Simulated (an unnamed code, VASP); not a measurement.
# BeS in VASP and in the unnamed code

Contents of POSCAR:

```
BeS
1.0
    2.9413850405      0.0000000000      0.0000000000
    0.0000000000      2.9413850405      0.0000000000
    0.0000000000      0.0000000000      2.9413850405
Be S
1 1
Direct
    0.0000000000      0.0000000000      0.0000000000
    0.5000000000      0.5000000000      0.5000000000
```

The input INCAR.step1:

```
PREC = Accurate
ENCUT = 580
EDIFF = 1E-5
ISMEAR = -1
SIGMA = 0.02
LREAL = False
LASPH = True
NELM = 120
ALGO = Normal
ISIF = 2
LWAVE = True
LCHARG = False
NBANDS = 11
GGA = PE
GGA_COMPAT = False
```

File INCAR.step2:

```
PREC = Accurate
ENCUT = 580
EDIFF = 1E-6
ISMEAR = -1
SIGMA = 0.02
LREAL = False
LASPH = True
NELM = 120
ALGO = Normal
ISIF = 2
LWAVE = False
LCHARG = False
METAGGA = R2SCAN
LHFCALC = True
AEXX = 0.5
LMIXTAU = True
PRECFOCK = Normal
NBANDS = 11
ISTART = 1
GGA_COMPAT = False
```

File KPOINTS:

```
Automatic mesh
0
Gamma
  4 4 4
```

Input for the unnamed code:

```yaml
crystal:
  lattice:
    - [2.9413850405, 0.0, 0.0]
    - [0.0, 2.9413850405, 0.0]
    - [0.0, 0.0, 2.9413850405]
  atoms:
    - { symbol: Be, position: [0.0, 0.0, 0.0] }
    - { symbol: S, position: [0.5, 0.5, 0.5] }
kpoints:
  mp_grid: { grid: [4, 4, 4] }
hamiltonian:
  xc: r2scan50
scf:
  occupations: { method: fermi_dirac, width: 0.02 }
  n_extra_bands: 4
output:
  forces: true
  stress: true
  eigenvalues: true
```

Alike in both runs: task single point; functional r2SCAN50; k mesh 4 × 4 × 4; occupations fermi-dirac, width 0.02 eV; no spin polarisation.

|  | VASP | unnamed code |
| --- | --- | --- |
| version | VASP 6.6.1 | unnamed code |
| potentials or method | VASP PAW PBE potentials, release 64 (Be, S) | plane waves |
| plane-wave cutoff (eV) | 580 | 500 |
| valence electrons in the cell | 8 | 8 |

|  | VASP | unnamed code | unnamed code less VASP |
| --- | --- | --- | --- |
| pressure (GPa) | -5.0 | -4.2 | +0.83 |

VASP's potentials were made for PBE, not for r2SCAN50. With one functional, cell and mesh, what is left measures potentials, basis and numerics. The unnamed code's warnings: filled band counts differ across k points, stress exchange threshold loose, stress scf threshold loose.

The k mesh is coarse, so the values compare programs but aren't converged.

How long it took:

- unnamed code: 3.3 s of wall time on 4 threads of an Arm Neoverse V2, started by `dft run input.yaml --threads 4 --pin off --max-ram 3686MiB --backend cpu --events-out ev --progress --plain --runs-dir out`.

Each run was timed once on a host shared with other jobs, which can slow it. A time includes anything else that the run computed. The unnamed code was a development build. These times show the scale of the cost.
